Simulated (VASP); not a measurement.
Set up this calculation in VASP 6.6.1, as the native input.

- Task: single point
- Functional: r2SCAN
- Potentials or basis: VASP PAW PBE potentials, release 64 (O, C)
- Cutoff: 520 eV
- k mesh: 1 × 1 × 1
- Occupations: fermi-dirac, width 0.05 eV
- Spin: no spin polarisation
- Dipole correction: no
- Further INCAR settings: LREAL = Auto; ALGO = Normal; EDIFF = 1e-06; NBANDS = 78

The system is CO.

```
O C
1.0
     9.14817    0.00000    0.00000
     0.00000    9.14817    0.00000
     0.00000    0.00000    9.14817
O C
12 12
Direct
  0.73936 0.15289 0.45327
  0.90719 0.87034 0.67162
  0.41279 0.78931 0.97702
  0.93584 0.49428 0.15696
  0.54039 0.49597 0.44324
  0.14627 0.29330 0.02518
  0.12148 0.30236 0.39665
  0.12616 0.99479 0.12032
  0.85810 0.41396 0.71373
  0.47400 0.05279 0.75905
  0.28131 0.81087 0.46520
  0.62010 0.15569 0.01713
  0.64930 0.16309 0.36802
  0.79694 0.86116 0.61685
  0.53127 0.79719 0.01988
  0.93256 0.59181 0.08143
  0.48716 0.48645 0.55382
  0.10425 0.25095 0.91666
  0.20574 0.39479 0.38983
  0.15932 0.90519 0.19568
  0.89018 0.42706 0.59228
  0.48739 0.09693 0.64532
  0.17659 0.75116 0.47113
  0.73808 0.15447 0.99578
```

The input as run:

POSCAR

```
CO
1.0
    9.1481650000      0.0000000000      0.0000000000
    0.0000000000      9.1481650000      0.0000000000
    0.0000000000      0.0000000000      9.1481650000
O C
12 12
Direct
    0.7393613911      0.1528940503      0.4532712298
    0.9071873977      0.8703384777      0.6716210300
    0.4127931667      0.7893058335      0.9770156091
    0.9358379522      0.4942849194      0.1569604396
    0.5403925268      0.4959683171      0.4432364305
    0.1462697710      0.2933047229      1.0251782735
    0.1214779139      0.3023557183      0.3966478523
    0.1261564478      0.9947896655      0.1203192116
    0.8580955853      0.4139628002      0.7137278350
    0.4739966977      0.0527865424      0.7590483993
    0.2813132470      0.8108730002      0.4651971188
    0.6201025014      0.1556924257      1.0171329441
    0.6492996136      0.1630928170      0.3680191601
    0.7969357789      0.8611563084      0.6168450176
    0.5312650133      0.7971871955      1.0198766638
    0.9325586060      0.5918126750      0.0814261658
    0.4871578071      0.4864472821      0.5538159839
    0.1042504152      0.2509465013      0.9166647082
    0.2057352485      0.3947895562      0.3898268123
    0.1593215689      0.9051869965      0.1956785869
    0.8901785221      0.4270583226      0.5922827146
    0.4873873613      0.0969265421      0.6453206736
    0.1765927921      0.7511561062      0.4711327354
    0.7380824460      0.1544681365      0.9957844005
```

INCAR.step1

```
PREC     = Accurate       # precision mode
ENCUT    = 520            # plane-wave cutoff, eV
ISMEAR   = -1             # smearing method
SIGMA    = 0.05           # smearing width, eV
LREAL    = Auto         
LASPH    = True           # aspherical terms in the spheres
NELM     = 100            # most SCF steps
NBANDS   = 78             # bands
GGA      = PE             # functional
ALGO     = Normal         # electronic algorithm
EDIFF    = 1E-4           # SCF threshold, eV
LWAVE    = True           # write WAVECAR
LCHARG   = False          # write CHGCAR
```

INCAR.step2

```
PREC     = Accurate       # precision mode
ENCUT    = 520            # plane-wave cutoff, eV
EDIFF    = 1E-6           # SCF threshold, eV
ISMEAR   = -1             # smearing method
SIGMA    = 0.05           # smearing width, eV
LREAL    = Auto         
LASPH    = True           # aspherical terms in the spheres
NELM     = 100            # most SCF steps
ALGO     = Normal         # electronic algorithm
ISIF     = 2              # what is computed and relaxed
LWAVE    = False          # write WAVECAR
LCHARG   = False          # write CHGCAR
METAGGA  = R2SCAN         # meta-GGA
LMIXTAU  = True         
NBANDS   = 78             # bands
ISTART   = 1
```

KPOINTS

```
regular mesh
0
Gamma
  1 1 1
```

Potentials or basis: VASP PAW PBE potentials, release 64 (O, C).

Launch:

```console
$ cat potpaw_PBE.64/O/POTCAR potpaw_PBE.64/C/POTCAR > POTCAR
$ cp INCAR.step1 INCAR
$ mpirun -np 1 vasp_gam > vasp.out
$ cp INCAR.step2 INCAR
$ mpirun -np 1 vasp_gam > vasp.out
```

It gave:

```
Pressure      : 1.0 GPa
Largest force : 5.213 eV/Å
```

Caveat: the k points lie up to 0.69 Å⁻¹ apart; the PAW data sets were made with another functional, which shifts forces and pressure a little.

Wall time 8 min on 1 thread of AMD EPYC 7R43 64-Core Processor (Zen 3) (shared host), peak memory 0.71 GiB.
